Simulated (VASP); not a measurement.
# H7C16N in VASP: single point with PBE

Aim: the single point of H7C16N with PBE.

Program: VASP 6.6.1. These are calculated values, not measurements. Logs are shortened: lines on timing, memory, paths and dates and some standing lists are left out, and cuts for length are marked.

## 1. The cell of the first run

The cell holds a slab with vacuum, 24 atoms: a = 5.049 Å, b = 5.049 Å, c = 16.676 Å, α = 90.00°, β = 90.00°, γ = 60.00°.

## 2. Single point, PBE

Contents of INCAR:

```
PREC     = Accurate       # precision mode
ENCUT    = 520            # plane-wave cutoff, eV
EDIFF    = 1E-6           # SCF threshold, eV
ISMEAR   = 0              # smearing method
SIGMA    = 0.02           # smearing width, eV
LREAL    = F              # projectors in reciprocal space
LASPH    = T              # aspherical terms in the spheres
NELM     = 120            # most SCF steps
ALGO     = Normal         # electronic algorithm
ISIF     = 2              # what is computed and relaxed
LWAVE    = F              # write WAVECAR
LCHARG   = T              # write CHGCAR
GGA      = PE             # functional
LELF     = T              # ELF
LVHAR    = T            
NBANDS   = 56             # bands
GGA_COMPAT= F            
NELMDL   = -8
```

Contents of KPOINTS:

```
Automatic mesh
0
Gamma
  3 3 1
```

Contents of POSCAR:

```
H7C16N
1.0
    5.0487420000      0.0000000000      0.0000000000
    2.5243710000      4.3723390000      0.0000000000
    0.0000000000      0.0000000000     16.6764260000
H C N
7 16 1
Direct
    0.1666667000      0.1666667000      0.0599649000
    0.6666667000      0.1666667000      0.0599649000
    0.1666667000      0.6666667000      0.0599649000
    0.6666667000      0.6666667000      0.0599649000
    0.3225524276      0.2154328962      0.3856479813
    0.4618129483     -0.1769746293      0.3857065967
    0.7149736423     -0.0378918765      0.3857599771
    0.1666667000      0.1666667000      0.1259263000
    0.6666667000      0.1666667000      0.1259263000
    0.1666667000      0.6666667000      0.1259263000
    0.6666667000      0.6666667000      0.1259263000
   -0.1666667000      0.3333333000      0.1568253000
    0.3333333000      0.3333333000      0.1568253000
   -0.1666667000      0.8333333000      0.1568253000
    0.3333333000      0.8333333000      0.1568253000
   -0.1666254531      0.3334157722      0.2627617386
    0.3320693596      0.3369305785      0.2505617969
   -0.1630913676      0.8311227535      0.2505763991
    0.3311122892      0.8320945036      0.2505718690
    0.0006734012     -0.0030516224      0.2771265672
    0.5000287746      0.0000649853      0.2783957809
    0.0025590522      0.5007182069      0.2772338392
    0.4969019019      0.5025488290      0.2771529472
    0.4998537547      0.0001734532      0.3680297677
```

Potentials or basis: VASP PAW PBE potentials, release 64 (H, C, N).

Run with:

```
$ cat potpaw_PBE.64/H/POTCAR potpaw_PBE.64/C/POTCAR potpaw_PBE.64/N/POTCAR > POTCAR
$ mpirun -np 1 vasp_std > vasp.out
```

OUTCAR:

```text
PREC = Accurate
   ENCUT = 520
   EDIFF = 1E-6
   ISMEAR = 0
   LREAL = F
   LASPH = T
   NELM = 120
   ISIF = 2
   GGA = PE
   NELMDL = -8

 ion  position               nearest neighbor table
   1  0.167  0.167  0.060-   8 1.10
   2  0.667  0.167  0.060-   9 1.10
   3  0.167  0.667  0.060-  10 1.10
   4  0.667  0.667  0.060-  11 1.10
   5  0.323  0.215  0.386-  24 1.05
   6  0.462  0.823  0.386-  24 1.05
   7  0.715  0.962  0.386-  24 1.05
   8  0.167  0.167  0.126-   1 1.10  13 1.55  12 1.55  15 1.55
   9  0.667  0.167  0.126-   2 1.10  12 1.55  13 1.55  14 1.55
  10  0.167  0.667  0.126-   3 1.10  15 1.55  14 1.55  13 1.55
  11  0.667  0.667  0.126-   4 1.10  14 1.55  15 1.55  12 1.55
  12  0.833  0.333  0.157-   9 1.55   8 1.55  11 1.55  16 1.77
  13  0.333  0.333  0.157-   8 1.55   9 1.55  10 1.55  17 1.56
  14  0.833  0.833  0.157-  11 1.55  10 1.55   9 1.55  18 1.56
  15  0.333  0.833  0.157-  10 1.55  11 1.55   8 1.55  19 1.56
  16  0.833  0.333  0.263-  20 1.49  23 1.49  22 1.49  12 1.77
  17  0.332  0.337  0.251-  22 1.51  23 1.51  21 1.54  13 1.56
  18  0.837  0.831  0.251-  20 1.51  22 1.51  21 1.54  14 1.56
  19  0.331  0.832  0.251-  23 1.51  20 1.51  21 1.54  15 1.56
  20  0.001  0.997  0.277-  16 1.49  18 1.51  19 1.51
  21  0.500  0.000  0.278-  24 1.49  18 1.54  17 1.54  19 1.54
  22  0.003  0.501  0.277-  16 1.49  17 1.51  18 1.51
  23  0.497  0.503  0.277-  16 1.49  19 1.51  17 1.51
  24  0.500  0.000  0.368-   7 1.05   6 1.05   5 1.05  21 1.49

  LATTYP: Found a hexagonal cell.
 ALAT       =     5.0487421480
 C/A-ratio  =     3.3030853055

  Lattice vectors:

 A1 = (  -2.5243710000,  -4.3723390000,   0.0000000000)
 A2 = (   5.0487420000,   0.0000000000,   0.0000000000)
 A3 = (   0.0000000000,   0.0000000000,  16.6764260000)

Analysis of symmetry for initial positions (statically):
=====================================================================
 Subroutine PRICEL returns:
 Original cell was already a primitive cell.

 Routine SETGRP: Setting up the symmetry group for a
 hexagonal supercell.

 Subroutine GETGRP returns: Found  1 space group operations
 (whereof  1 operations were pure point group operations)
 out of a pool of 24 trial point group operations.

The static configuration has the point symmetry C_1 .

Analysis of symmetry for dynamics (positions and initial velocities):
=====================================================================
 Subroutine PRICEL returns:
 Original cell was already a primitive cell.

 Routine SETGRP: Setting up the symmetry group for a
 hexagonal supercell.

 Subroutine GETGRP returns: Found  1 space group operations
 (whereof  1 operations were pure point group operations)
 out of a pool of 24 trial point group operations.

The dynamic configuration has the point symmetry C_1 .

 Subroutine INISYM returns: Found  1 space group operations
 (whereof  1 operations are pure point group operations),
 and found     1 'primitive' translations

----------------------------------------------------------------------------------------

                                     Primitive cell

  volume of cell :     368.1290

  direct lattice vectors                    reciprocal lattice vectors
     5.048742000  0.000000000  0.000000000     0.198069143 -0.114355268  0.000000000
     2.524371000  4.372339000  0.000000000     0.000000000  0.228710537  0.000000000
     0.000000000  0.000000000 16.676426000     0.000000000  0.000000000  0.059964887

  length of vectors
     5.048742000  5.048742148 16.676426000     0.228710544  0.228710537  0.059964887

  position of ions in fractional coordinates (direct lattice)
     0.166666700  0.166666700  0.059964900
     0.666666700  0.166666700  0.059964900
     0.166666700  0.666666700  0.059964900
     0.666666700  0.666666700  0.059964900
     0.322552428  0.215432896  0.385647981
     0.461812948  0.823025371  0.385706597
[... 16 lines left out ...]
     0.496901902  0.502548829  0.277152947
     0.499853755  0.000173453  0.368029768

  ion indices of the primitive-cell ions
   primitive index   ion index
                 1           1
                 2           2
                 3           3
                 4           4
                 5           5
                 6           6
[... 16 lines left out ...]
                23          23
                24          24

----------------------------------------------------------------------------------------

 KPOINTS: Automatic mesh

Automatic generation of k-mesh.
 Grid dimensions read from file:
 generate k-points for:    3    3    1

 Generating k-lattice:

  Cartesian coordinates                     Fractional coordinates (reciprocal lattice)
     0.066023048 -0.038118423  0.000000000     0.333333333 -0.000000000  0.000000000
     0.000000000  0.076236846  0.000000000     0.000000000  0.333333333  0.000000000
     0.000000000  0.000000000  0.059964887     0.000000000  0.000000000  1.000000000

  Length of vectors
     0.076236848  0.076236846  0.059964887

  Shift w.r.t. Gamma in fractional coordinates (k-lattice)
     0.000000000  0.000000000  0.000000000

 Subroutine IBZKPT returns following result:
 ===========================================

 Found      5 irreducible k-points:

 Following reciprocal coordinates:
            Coordinates               Weight
  0.000000  0.000000  0.000000      1.000000
  0.333333  0.000000  0.000000      2.000000
  0.333333  0.333333  0.000000      2.000000
  0.000000  0.333333  0.000000      2.000000
 -0.333333  0.333333  0.000000      2.000000
   k-points           NKPTS =      5   k-points in BZ     NKDIM =      5   number of bands    NBANDS=     56
   number of dos      NEDOS =    301   number of ions     NIONS =     24
   total plane-waves  NPLWV = 201600
   dimension x,y,z NGX =    40 NGY =   40 NGZ =  126
   dimension x,y,z NGXF=    80 NGYF=   80 NGZF=  252
   ions per type =               7  16   1
   NGX,Y,Z   is equivalent  to a cutoff of  13.17, 13.17, 12.56 a.u.
   NGXF,Y,Z  is equivalent  to a cutoff of  26.34, 26.34, 25.12 a.u.
 SYSTEM =  unknown system
   PREC   = accura    normal or accurate (medium, high low for compatibility)
   ISTART =      0    job   : 0-new  1-cont  2-samecut
   ICHARG =      2    charge: 1-file 2-atom 10-const
   ISPIN  =      1    spin polarized calculation?
   LNONCOLLINEAR =      F non collinear calculations
   LSORBIT =      F    spin-orbit coupling
   LASPH  =      T    aspherical Exc in radial PAW
   ENCUT  =  520.0 eV  38.22 Ry    6.18 a.u.   9.39  9.39 31.01*2*pi/ulx,y,z
   NELM   =    120;   NELMIN=  2; NELMDL= -8     # of ELM steps
   EDIFF  = 0.1E-05   stopping-criterion for ELM
   LREAL  =      F    real-space projection
[... 7 lines left out ...]
   TEBEG  =    0.0;   TEEND  =   0.0 temperature during run
   PSTRESS=    0.0 pullay stress
   NELECT =      76.0000    total number of electrons
   NUPDOWN=      -1.0000    fix difference up-down
   EMIN   =  10.00;   EMAX   =-10.00  energy-range for DOS
   EFERMI =   0.00;   METHOD = LEGACY
   ISMEAR =     0;   SIGMA  =   0.02  broadening in eV -4-tet -1-fermi 0-gaus
   EFERMI_NEDOS =   21; number of points for ismear=-14 and -15
   IALGO  =     38    algorithm
   IMIX   =      4    mixing-type and parameters
     AMIX     =   0.40;   BMIX     =  1.00
     AMIX_MAG =   1.60;   BMIX_MAG =  1.00
  volume/ion in A,a.u.               =      15.34       103.51
  Fermi-wavevector in a.u.,A,eV,Ry     =   0.967563  1.828429 12.737484  0.936179
  Thomas-Fermi vector in A             =   2.097459
   LORBIT       =      0    0 simple, 1 ext, 2 COOP (PROOUT), +10 PAW based schemes
   GGA     = PE    functional components
   LHFCALC =     F    Hartree Fock is set to
   AEXX    =    0.0000 exact exchange contribution
   IVDW    =     0    specifies the selected vdW correction
   LEPSILON=     F    determine dielectric tensor
   LRPA    =     F    only Hartree local field effects (RPA)
 non-spin polarized calculation
 Gauss-broadening in eV      SIGMA  =   0.02
  energy-cutoff  :      520.00
  volume of cell :      368.13
 maximum number of plane-waves:      9916
 NGX is ok and might be reduce to    40

 number of electron      76.0000000 magnetization

 Free energy of the ion-electron system (eV)
  ---------------------------------------------------
  ext. energy  EPLUGINS =         0.00000000
  ---------------------------------------------------
  free energy    TOTEN  =      -173.62222854 eV

  energy without entropy =     -173.61707392  energy(sigma->0) =     -173.61965123

 E-fermi :   0.9435     XC(G=0):  -5.2785

 val. band max:        0.9292228764   @ k =  -0.3333   0.3333   0.0000
 cond. band min:       1.2416044241   @ k =   0.0000   0.3333   0.0000
 fundamental gap:      0.3123815477
 Fermi energy:         0.9434765145

 k-point     1 :       0.0000    0.0000    0.0000
  band No.  band energies     occupation
      1     -20.5463      2.00000
      2     -19.3445      2.00000
      3     -16.7341      2.00000
      4     -14.5614      2.00000
      5     -14.5599      2.00000
      6     -14.3637      2.00000
[... 42 lines left out ...]
     49       6.6349      0.00000
     50       6.9534      0.00000

 k-point     2 :       0.3333    0.0000    0.0000
  band No.  band energies     occupation
      1     -20.3877      2.00000
      2     -18.8326      2.00000
      3     -17.0125      2.00000
      4     -16.1890      2.00000
      5     -15.2364      2.00000
      6     -15.1331      2.00000
[... 42 lines left out ...]
     49       6.7408      0.00000
     50       6.8832      0.00000

 k-point     3 :       0.3333    0.3333    0.0000
  band No.  band energies     occupation
      1     -20.3877      2.00000
      2     -18.8326      2.00000
      3     -17.0127      2.00000
      4     -16.1889      2.00000
      5     -15.2361      2.00000
      6     -15.1331      2.00000
[... 42 lines left out ...]
     49       6.7412      0.00000
     50       6.8834      0.00000

 k-point     4 :       0.0000    0.3333    0.0000
  band No.  band energies     occupation
      1     -20.3877      2.00000
      2     -18.8325      2.00000
      3     -17.0125      2.00000
      4     -16.1890      2.00000
      5     -15.2362      2.00000
      6     -15.1333      2.00000
[... 42 lines left out ...]
     49       6.7402      0.00000
     50       6.8830      0.00000

 k-point     5 :      -0.3333    0.3333    0.0000
  band No.  band energies     occupation
      1     -20.3190      2.00000
      2     -17.7398      2.00000
      3     -17.6063      2.00000
      4     -17.5435      2.00000
      5     -15.1796      2.00000
      6     -15.0435      2.00000
[... 42 lines left out ...]
     49       6.9610      0.00000
     50       6.9632      0.00000
 [bands above 50 left out]

------------------------ aborting loop because EDIFF is reached ----------------------------------------

  FORCE on cell =-STRESS in cart. coord.  units (eV):
  Direction    XX          YY          ZZ          XY          YZ          ZX
  --------------------------------------------------------------------------------------
  -------------------------------------------------------------------------------------
  Total       -0.1754148     -0.1672551     -1.6589507     -0.0029416      0.0003163     -0.0009182
  in kB       -0.7634432     -0.7279305     -7.2201144     -0.0128025      0.0013767     -0.0039961
  external PRESSURE =      -2.9038294 kB  Pullay stress =       0.0000000 kB

 VOLUME and BASIS-vectors are now :
 -----------------------------------------------------------------------------
  energy-cutoff  :      520.00
  volume of cell :      368.13
      direct lattice vectors                 reciprocal lattice vectors
     5.048742000  0.000000000  0.000000000     0.198069143 -0.114355268  0.000000000
     2.524371000  4.372339000  0.000000000     0.000000000  0.228710537  0.000000000
     0.000000000  0.000000000 16.676426000     0.000000000  0.000000000  0.059964887

 POSITION                                       TOTAL-FORCE (eV/Angst)
 -----------------------------------------------------------------------------------
      1.26219      0.72872      1.00000        -0.150584      0.096971     -0.236670
      3.78656      0.72872      1.00000         0.158842      0.081864     -0.236626
      2.52437      2.91489      1.00000         0.000201      0.000252     -0.245600
      5.04874      2.91489      1.00000        -0.008244     -0.178962     -0.236636
      2.17232      0.94195      6.43123         0.004935     -0.014371     -0.006712
      4.40920      3.59855      6.43221         0.010352      0.011284     -0.006829
[... 16 lines left out ...]
      3.77735      2.19731      4.62192         0.000073     -0.001429      0.015886
      2.52407      0.00076      6.13742        -0.001554     -0.000332      0.080441
 -----------------------------------------------------------------------------------
    total drift:                                0.000005      0.000008      0.000139

  FREE ENERGIE OF THE ION-ELECTRON SYSTEM (eV)
  ---------------------------------------------------
  free  energy   TOTEN  =      -173.6222285420 eV

  energy  without entropy=     -173.6170739182  energy(sigma->0) =     -173.61965123
```

Wall time 4.4 min (1 thread of Oxide Virtual Turin-like, shared host); peak memory 0.45 GiB.

What came out:

* Free energy: -173.6222 eV
* Largest force: 1.670 eV/Å
* Band gap on the k mesh: zero (bands 38 and 39 overlap by 0.13 eV)

Forces on the atoms (eV/Å):
```
H   -0.151  0.097 -0.237
H    0.159  0.082 -0.237
H    0.000  0.000 -0.246
H   -0.008 -0.179 -0.237
H    0.005 -0.014 -0.007
H    0.010  0.011 -0.007
H   -0.014  0.004 -0.007
C    0.115 -0.072  1.664
C   -0.120 -0.063  1.664
C    0.000  0.000  1.265
C    0.006  0.136  1.664
C   -0.003 -0.003 -1.302
C    0.043 -0.251 -1.363
C   -0.239  0.088 -1.362
C    0.199  0.165 -1.367
C    0.000  0.000 -0.005
C    0.001  0.000  0.010
C   -0.001 -0.002  0.010
C    0.000  0.002  0.008
C    0.000  0.001  0.016
C    0.001  0.000 -0.037
C   -0.001  0.000  0.015
C    0.000 -0.001  0.016
N   -0.002  0.000  0.080
```

Caveat: the k points lie up to 0.48 Å⁻¹ apart; there is no dipole correction, which matters where the two faces differ.

The gap in the log of VASP goes by the Fermi energy; the results here count the filled bands.